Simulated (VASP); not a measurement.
# MgSe in VASP: a series of runs

MgSe is run at these levels: PBE+D3(BJ); tasks: single point.

All numbers are computed with VASP 6.6.1; they aren't measurements. Logs are shortened: lines on timing, memory, paths and dates and some standing lists are left out, and cuts for length are marked.

## (1) The cell of the first run

The cell holds a slab with vacuum, 2 atoms: a = 4.525 Å, b = 4.525 Å, c = 28.000 Å, α = 90.00°, β = 90.00°, γ = 120.00°.

## (2) Single point, PBE+D3(BJ)

INCAR reads:

```
SYSTEM = MgSe
  PREC = Accurate
  ENCUT = 520
  EDIFF = 1E-6
  ISMEAR = 0
  SIGMA = 0.02
  LREAL = .False.
  LASPH = .True.
  NELM = 120
  ALGO = Normal
  ISIF = 2
  LWAVE = .False.
  LCHARG = .False.
  LDIPOL = .True.
  IDIPOL = 3
  DIPOL = 0.5 0.5 0.500
  GGA = PE
  IVDW = 12
  NBANDS = 11
  GGA_COMPAT = .False.
  NELMDL = -8
```

KPOINTS reads:

```
Automatic mesh
0
Gamma
  6 6 1
  0 0 0
```

POSCAR reads:

```
MgSe
1.0
    4.5250000000      0.0000000000      0.0000000000
   -2.2625000000      3.9187649521      0.0000000000
    0.0000000000      0.0000000000     28.0000000000
Mg Se
1 1
Direct
    0.3333333333      0.6666666667      0.5127500000
    0.6666666667      0.3333333333      0.4872500000
```

Potentials or basis: VASP PAW PBE potentials, release 64 (Mg, Se).

Started as:

```sh
cat potpaw_PBE.64/Mg/POTCAR potpaw_PBE.64/Se/POTCAR > POTCAR
mpirun -np 1 vasp_std > vasp.out
```

OUTCAR:

```text
SYSTEM = MgSe
   PREC = Accurate
   ENCUT = 520
   EDIFF = 1E-6
   ISMEAR = 0
   LREAL = .False.
   LASPH = .True.
   NELM = 120
   ISIF = 2
   GGA = PE
   IVDW = 12
   NELMDL = -8
 IVDW          = 12

 ion  position               nearest neighbor table
   1  0.333  0.667  0.513-   2 2.71   2 2.71   2 2.71
   2  0.667  0.333  0.487-   1 2.71   1 2.71   1 2.71

  LATTYP: Found a hexagonal cell.
 ALAT       =     4.5250000000
 C/A-ratio  =     6.1878453039

  Lattice vectors:

 A1 = (   4.5250000000,   0.0000000000,   0.0000000000)
 A2 = (  -2.2625000000,   3.9187649521,   0.0000000000)
 A3 = (   0.0000000000,   0.0000000000,  28.0000000000)

Analysis of symmetry for initial positions (statically):
=====================================================================
 Subroutine PRICEL returns:
 Original cell was already a primitive cell.

 Routine SETGRP: Setting up the symmetry group for a
 hexagonal supercell.

 Subroutine GETGRP returns: Found  6 space group operations
 (whereof  6 operations were pure point group operations)
 out of a pool of 24 trial point group operations.

The static configuration has the point symmetry C_3v.

Analysis of symmetry for dynamics (positions and initial velocities):
=====================================================================
 Subroutine PRICEL returns:
 Original cell was already a primitive cell.

 Routine SETGRP: Setting up the symmetry group for a
 hexagonal supercell.

 Subroutine GETGRP returns: Found  6 space group operations
 (whereof  6 operations were pure point group operations)
 out of a pool of 24 trial point group operations.

The dynamic configuration has the point symmetry C_3v.

 Subroutine INISYM returns: Found  6 space group operations
 (whereof  6 operations are pure point group operations),
 and found     1 'primitive' translations

----------------------------------------------------------------------------------------

                                     Primitive cell

  volume of cell :     496.5075

  direct lattice vectors                    reciprocal lattice vectors
     4.525000000  0.000000000  0.000000000     0.220994475  0.127591220  0.000000000
    -2.262500000  3.918764952  0.000000000     0.000000000  0.255182439  0.000000000
     0.000000000  0.000000000 28.000000000     0.000000000  0.000000000  0.035714286

  length of vectors
     4.525000000  4.525000000 28.000000000     0.255182439  0.255182439  0.035714286

  position of ions in fractional coordinates (direct lattice)
     0.333333333  0.666666667  0.512750000
     0.666666667  0.333333333  0.487250000

  ion indices of the primitive-cell ions
   primitive index   ion index
                 1           1
                 2           2

----------------------------------------------------------------------------------------

 KPOINTS: Automatic mesh

Automatic generation of k-mesh.
 Grid dimensions read from file:
 generate k-points for:    6    6    1

 Generating k-lattice:

  Cartesian coordinates                     Fractional coordinates (reciprocal lattice)
     0.036832413  0.021265203  0.000000000     0.166666667  0.000000000  0.000000000
     0.000000000  0.042530407  0.000000000     0.000000000  0.166666667  0.000000000
     0.000000000  0.000000000  0.035714286     0.000000000  0.000000000  1.000000000

  Length of vectors
     0.042530407  0.042530407  0.035714286

  Shift w.r.t. Gamma in fractional coordinates (k-lattice)
     0.000000000  0.000000000  0.000000000

 Subroutine IBZKPT returns following result:
 ===========================================

 Found      7 irreducible k-points:

 Following reciprocal coordinates:
            Coordinates               Weight
  0.000000  0.000000  0.000000      1.000000
  0.166667  0.000000  0.000000      6.000000
  0.333333  0.000000  0.000000      6.000000
  0.500000  0.000000  0.000000      3.000000
  0.166667  0.166667  0.000000      6.000000
  0.333333  0.166667  0.000000     12.000000
  0.333333  0.333333  0.000000      2.000000
   k-points           NKPTS =      7   k-points in BZ     NKDIM =      7   number of bands    NBANDS=     11
   number of dos      NEDOS =    301   number of ions     NIONS =      2
   total plane-waves  NPLWV = 272160
   dimension x,y,z NGX =    36 NGY =   36 NGZ =  210
   dimension x,y,z NGXF=    72 NGYF=   72 NGZF=  420
   ions per type =               1   1
   NGX,Y,Z   is equivalent  to a cutoff of  13.23, 13.23, 12.47 a.u.
   NGXF,Y,Z  is equivalent  to a cutoff of  26.45, 26.45, 24.94 a.u.
 SYSTEM =  MgSe
   PREC   = accura    normal or accurate (medium, high low for compatibility)
   ISTART =      0    job   : 0-new  1-cont  2-samecut
   ICHARG =      2    charge: 1-file 2-atom 10-const
   ISPIN  =      1    spin polarized calculation?
   LNONCOLLINEAR =      F non collinear calculations
   LSORBIT =      F    spin-orbit coupling
   LASPH  =      T    aspherical Exc in radial PAW
[... 46 lines left out ...]

 Free energy of the ion-electron system (eV)
  ---------------------------------------------------
  ext. energy  EPLUGINS =         0.00000000
  ---------------------------------------------------
  free energy    TOTEN  =        -6.42025567 eV

  energy without entropy =       -6.42025567  energy(sigma->0) =       -6.42025567

 E-fermi :  -4.6563     XC(G=0):  -1.3759

 val. band max:       -4.7927691415   @ k =   0.3333   0.3333   0.0000
 cond. band min:      -2.6838291696   @ k =   0.0000   0.0000   0.0000
 fundamental gap:      2.1089399719
 Fermi energy:        -4.6563467243

 k-point     1 :       0.0000    0.0000    0.0000
  band No.  band energies     occupation
      1     -15.5134      2.00000
      2      -5.6959      2.00000
      3      -4.9273      2.00000
      4      -4.9273      2.00000
      5      -2.6838      0.00000
      6      -0.8768      0.00000
      7      -0.1617      0.00000
      8       0.4747      0.00000
      9       1.3552      0.00000
     10       1.4707      0.00000
     11       1.8150      0.00000

 k-point     2 :       0.1667    0.0000    0.0000
  band No.  band energies     occupation
      1     -15.4587      2.00000
      2      -5.8863      2.00000
      3      -5.2951      2.00000
      4      -5.0489      2.00000
      5      -2.1630      0.00000
      6      -0.4558      0.00000
      7       0.1162      0.00000
      8       0.6815      0.00000
      9       1.2080      0.00000
     10       1.5509      0.00000
     11       1.7825      0.00000

 k-point     3 :       0.3333    0.0000    0.0000
  band No.  band energies     occupation
      1     -15.3440      2.00000
      2      -6.6849      2.00000
      3      -5.2668      2.00000
      4      -5.0845      2.00000
      5      -1.6839      0.00000
      6      -0.2807      0.00000
      7       0.6398      0.00000
      8       1.0745      0.00000
      9       1.6859      0.00000
     10       2.0505      0.00000
     11       2.5065      0.00000

 k-point     4 :       0.5000    0.0000    0.0000
  band No.  band energies     occupation
      1     -15.2838      2.00000
      2      -7.0333      2.00000
      3      -5.3657      2.00000
      4      -4.9012      2.00000
      5      -1.5739      0.00000
      6      -0.5813      0.00000
      7       1.1491      0.00000
      8       1.9379      0.00000
      9       2.2316      0.00000
     10       2.4183      0.00000
     11       2.8119      0.00000

 k-point     5 :       0.1667    0.1667    0.0000
  band No.  band energies     occupation
      1     -15.3735      2.00000
      2      -6.4253      2.00000
      3      -5.3624      2.00000
      4      -5.1525      2.00000
      5      -1.7102      0.00000
      6       0.2140      0.00000
      7       0.6468      0.00000
      8       0.7495      0.00000
      9       1.0710      0.00000
     10       1.7389      0.00000
     11       2.2682      0.00000

 k-point     6 :       0.3333    0.1667    0.0000
  band No.  band energies     occupation
      1     -15.2843      2.00000
      2      -6.8678      2.00000
      3      -5.7111      2.00000
      4      -4.8932      2.00000
      5      -1.4222      0.00000
      6       0.0584      0.00000
      7       1.1997      0.00000
      8       1.6574      0.00000
      9       1.8243      0.00000
     10       2.2285      0.00000
     11       2.7155      0.00000

 k-point     7 :       0.3333    0.3333    0.0000
  band No.  band energies     occupation
      1     -15.2540      2.00000
      2      -6.7841      2.00000
      3      -6.1561      2.00000
      4      -4.7928      2.00000
      5      -1.2500      0.00000
      6       0.4368      0.00000
      7       1.4322      0.00000
      8       1.8906      0.00000
      9       2.6801      0.00000
     10       2.8050      0.00000
     11       2.9366      0.00000

------------------------ aborting loop because EDIFF is reached ----------------------------------------

 vacuum level on the upper side and lower side of the slab       (xc-potential included)        -1.062         1.048

 Edisp (eV)   -0.20732

 E8    (eV) :    -0.0934

  FORCE on cell =-STRESS in cart. coord.  units (eV):
  Direction    XX          YY          ZZ          XY          YZ          ZX
  --------------------------------------------------------------------------------------
  -------------------------------------------------------------------------------------
  Total      -3.50914    -3.50914    -0.75242     0.00000     0.00000     0.00000
  in kB     -11.32362   -11.32362    -2.42799     0.00000     0.00000     0.00000
  external pressure =       -8.36 kB  Pullay stress =        0.00 kB

 VOLUME and BASIS-vectors are now :
 -----------------------------------------------------------------------------
  energy-cutoff  :      520.00
  volume of cell :      496.51
      direct lattice vectors                 reciprocal lattice vectors
     4.525000000  0.000000000  0.000000000     0.220994475  0.127591220  0.000000000
    -2.262500000  3.918764952  0.000000000     0.000000000  0.255182439  0.000000000
     0.000000000  0.000000000 28.000000000     0.000000000  0.000000000  0.035714286

 POSITION                                       TOTAL-FORCE (eV/Angst)
 -----------------------------------------------------------------------------------
     -0.00000      2.61251     14.35700         0.000000     -0.000000     -1.063491
      2.26250      1.30625     13.64300        -0.000000      0.000000      1.063491
 -----------------------------------------------------------------------------------
    total drift:                               -0.000000      0.000000     -0.000047

  FREE ENERGIE OF THE ION-ELECTRON SYSTEM (eV)
  ---------------------------------------------------
  free  energy   TOTEN  =        -6.6275798101 eV

  energy  without entropy=       -6.6275798101  energy(sigma->0) =       -6.62757981

 vacuum level on the upper side and lower side of the slab        -0.410         1.742
```

Wall time 1.9 min (1 thread of Intel Xeon (Emerald Rapids), shared host); peak memory 0.55 GiB.

Results:

```yaml
Free_energy: -6.6276 eV
Largest_force: 1.063 eV/Å
Band_gap_on_the_k_mesh: 2.11 eV (least direct gap 2.24 eV)
Dispersion_energy_per_atom: -0.104 eV
```

Forces on the atoms (eV/Å):
```
Mg   0.000  0.000 -1.063
Se   0.000  0.000  1.063
```

Levels at points of the mesh, in eV from the valence-band top:
| k point | band 1 | band 2 | band 3 | band 4 | band 5 | band 6 | band 7 | band 8 |
| --- | --- | --- | --- | --- | --- | --- | --- | --- |
| (0.00, 0.00, 0.00) | -10.72 | -0.90 | -0.13 | -0.13 | 2.11 | 3.92 | 4.63 | 5.27 |
| (0.50, 0.00, 0.00) | -10.49 | -2.24 | -0.57 | -0.11 | 3.22 | 4.21 | 5.94 | 6.73 |

## (3) Single point, PBE+D3(BJ)

This run uses another cell than the first one.

INCAR reads:

```
SYSTEM = MgSe
  PREC = Accurate
  ENCUT = 520
  EDIFF = 1E-6
  ISMEAR = 0
  SIGMA = 0.02
  LREAL = .FALSE.
  LASPH = .TRUE.
  NELM = 120
  ALGO = Normal
  ISIF = 2
  LWAVE = .FALSE.
  LCHARG = .FALSE.
  LDIPOL = .TRUE.
  IDIPOL = 3
  DIPOL = 0.5 0.5 0.500
  GGA = PE
  IVDW = 12
  NBANDS = 11
  GGA_COMPAT = .FALSE.
  NELMDL = -8
```

KPOINTS reads:

```
regular mesh
0
G
  6 6 1
  0 0 0
```

POSCAR reads:

```
MgSe
1.0
    4.3040000000      0.0000000000      0.0000000000
   -2.1520000000      3.7273733379      0.0000000000
    0.0000000000      0.0000000000     28.0000000000
Mg Se
1 1
Direct
    0.3333333333      0.6666666667      0.5127500000
    0.6666666667      0.3333333333      0.4872500000
```

Potentials or basis: VASP PAW PBE potentials, release 64 (Mg, Se).

Started as:

```sh
cat potpaw_PBE.64/Mg/POTCAR potpaw_PBE.64/Se/POTCAR > POTCAR
mpirun -np 1 vasp_std > vasp.out
```

It took 2.2 min on 1 thread of Intel Xeon 8481C, shared host; peak memory 0.49 GiB.

The run converged. Its results:

- Free energy: -6.8865 eV
- Largest force: 0.872 eV/Å
- Band gap on the k mesh: 2.44 eV
- Dispersion energy per atom: -0.118 eV

Forces in eV/Å, atoms in the order of the input:
```
Mg   0.000  0.000 -0.872
Se   0.000  0.000  0.872
```

Levels at points of the mesh, in eV from the valence-band top:
```tsv
k point	band 2	band 3	band 4	band 5	band 6	band 7
(0.00, 0.00, 0.00)	-1.05	0.00	0.00	2.44	4.11	4.65
(0.50, 0.00, 0.00)	-2.43	-0.53	-0.14	3.54	4.42	6.15
```

## (4) Single point, PBE+D3(BJ)

This run uses another cell than the first one.

INCAR reads:

```
SYSTEM = MgSe
PREC = Accurate
ENCUT = 520
EDIFF = 1E-6
ISMEAR = 0
SIGMA = 0.02
LREAL = .False.
LASPH = .True.
NELM = 120
ALGO = Normal
ISIF = 2
LWAVE = .False.
LCHARG = .False.
LDIPOL = .True.
IDIPOL = 3
DIPOL = 0.5 0.5 0.500
GGA = PE
IVDW = 12
NBANDS = 11
GGA_COMPAT = .False.
NELMDL = -8
```

KPOINTS reads:

```
Automatic mesh
0
Gamma
  6 6 1
  0 0 0
```

POSCAR reads:

```
MgSe
1.0
    4.6350000000      0.0000000000      0.0000000000
   -2.3175000000      4.0140277466      0.0000000000
    0.0000000000      0.0000000000     28.0000000000
Mg Se
1 1
Direct
    0.3333333333      0.6666666667      0.5076607143
    0.6666666667      0.3333333333      0.4923392857
```

Started as:

```sh
cat potpaw_PBE.64/Mg/POTCAR potpaw_PBE.64/Se/POTCAR > POTCAR
mpirun -np 1 vasp_std > vasp.out
```

Run time: 88 s. Hardware: 1 thread of Intel Xeon (Emerald Rapids), shared host; peak memory 0.57 GiB.

It converged, with:

```
Free energy                : -6.6760 eV
Largest force              : 0.566 eV/Å
Band gap on the k mesh     : 1.86 eV (least direct gap 2.32 eV)
Dispersion energy per atom : -0.098 eV
```

Forces on the atoms (eV/Å):
```
Mg   0.000  0.000 -0.566
Se   0.000  0.000  0.566
```

Levels at points of the mesh, in eV from the valence-band top:
```csv
k point,band 1,band 2,band 3,band 4,band 5,band 6,band 7,band 8
"(0.00, 0.00, 0.00)",-10.83,-0.71,-0.46,-0.46,1.86,4.27,5.06,5.66
"(0.50, 0.00, 0.00)",-10.63,-2.42,-0.86,-0.08,3.34,4.22,6.32,6.74
```

## (5) Single point, PBE+D3(BJ)

This run uses another cell than the first one.

INCAR reads:

```
PREC = Accurate
ENCUT = 520
EDIFF = 1E-6
ISMEAR = 0
SIGMA = 0.02
LREAL = False
LASPH = True
NELM = 120
ALGO = Normal
ISIF = 2
LWAVE = False
LCHARG = False
LDIPOL = True
IDIPOL = 3
DIPOL = 0.5 0.5 0.500
GGA = PE
IVDW = 12
NBANDS = 11
GGA_COMPAT = False
NELMDL = -8
```

KPOINTS reads:

```
regular mesh
0
Gamma
  6 6 1
```

POSCAR reads:

```
MgSe
1.0
    4.6350000000      0.0000000000      0.0000000000
   -2.3175000000      4.0140277466      0.0000000000
    0.0000000000      0.0000000000     28.0000000000
Mg Se
1 1
Direct
    0.3333333333      0.6666666667      0.5051071429
    0.6666666667      0.3333333333      0.4948928571
```

Started as:

```sh
cat potpaw_PBE.64/Mg/POTCAR potpaw_PBE.64/Se/POTCAR > POTCAR
mpirun -np 1 vasp_std > vasp.out
```

It took 1.8 min on 1 thread of Intel Xeon 8481C, shared host; peak memory 0.55 GiB.

The run converged. Its results:

| Property | Result |
| --- | --- |
| Free energy | -6.7412 eV |
| Largest force | 0.351 eV/Å |
| Band gap on the k mesh | 1.82 eV (least direct gap 2.38 eV) |
| Dispersion energy per atom | -0.098 eV |

Forces on the atoms (eV/Å):
```
Mg   0.000  0.000 -0.351
Se   0.000  0.000  0.351
```

Levels at points of the mesh, in eV from the valence-band top:
```
           k point  band 2  band 3  band 4  band 5  band 6  band 7
(0.00, 0.00, 0.00)   -0.66   -0.56   -0.56    1.82    4.52    5.27
(0.50, 0.00, 0.00)   -2.50   -0.95   -0.08    3.42    4.30    6.49
```

## (6) Single point, PBE+D3(BJ)

This run uses another cell than the first one.

INCAR reads:

```
PREC = Accurate
ENCUT = 520
EDIFF = 1E-6
ISMEAR = 0
SIGMA = 0.02
LREAL = F
LASPH = T
NELM = 120
ALGO = Normal
ISIF = 2
LWAVE = F
LCHARG = F
LDIPOL = T
IDIPOL = 3
DIPOL = 0.5 0.5 0.500
GGA = PE
IVDW = 12
NBANDS = 11
GGA_COMPAT = F
NELMDL = -8
```

KPOINTS reads:

```
Automatic mesh
0
Gamma
  6 6 1
```

POSCAR reads:

```
MgSe
1.0
    4.1940000000      0.0000000000      0.0000000000
   -2.0970000000      3.6321105435      0.0000000000
    0.0000000000      0.0000000000     28.0000000000
Mg Se
1 1
Direct
    0.3333333333      0.6666666667      0.5025535714
    0.6666666667      0.3333333333      0.4974464286
```

Potentials or basis: VASP PAW PBE potentials, release 64 (Mg, Se).

Started as:

```sh
cat potpaw_PBE.64/Mg/POTCAR potpaw_PBE.64/Se/POTCAR > POTCAR
mpirun -np 1 vasp_std > vasp.out
```

Wall time 78 s (1 thread of Intel Xeon 8481C, shared host); peak memory 0.51 GiB.

Results (log left out):

| Quantity | Value |
| --- | --- |
| Free energy | -7.0809 eV |
| Largest force | 0.020 eV/Å |
| Band gap on the k mesh | 3.04 eV (least direct gap 3.46 eV) |
| Dispersion energy per atom | -0.127 eV |

Forces in eV/Å, atoms in the order of the input:
```
Mg   0.000  0.000 -0.020
Se   0.000  0.000  0.020
```

Levels at points of the mesh, in eV from the valence-band top:
```csv
k point,band 1,band 2,band 3,band 4,band 5,band 6,band 7,band 8,band 9
"(0.00, 0.00, 0.00)",-11.26,-0.95,-0.42,-0.42,3.04,5.12,5.63,5.69,6.16
"(0.50, 0.00, 0.00)",-10.83,-2.96,-0.96,-0.12,4.40,4.74,7.32,7.47,8.13
```

## (7) The runs side by side

| cell | gap on the mesh (eV) | largest force (eV/Å) |
| --- | --- | --- |
| a = 4.525, b = 4.525, c = 28.000 Å, angles 90.0, 90.0, 120.0°, 2 atoms, atomic positions A | 2.11 | 1.06 |
| a = 4.304, b = 4.304, c = 28.000 Å, angles 90.0, 90.0, 120.0°, 2 atoms, atomic positions A | 2.44 | 0.87 |
| a = 4.635, b = 4.635, c = 28.000 Å, angles 90.0, 90.0, 120.0°, 2 atoms, atomic positions B | 1.86 | 0.57 |
| a = 4.635, b = 4.635, c = 28.000 Å, angles 90.0, 90.0, 120.0°, 2 atoms, atomic positions C | 1.82 | 0.35 |
| a = 4.194, b = 4.194, c = 28.000 Å, angles 90.0, 90.0, 120.0°, 2 atoms, atomic positions D | 3.04 | 0.02 |

Alike in all rows: task single point; level PBE+D3(BJ); potentials or basis VASP PAW PBE potentials, release 64 (Mg, Se); no spin polarisation; k mesh 6 × 6 × 1; cutoff (eV) 520; smearing gaussian 0.02 eV.

Absolute energies hang on the potentials; compare differences alone.
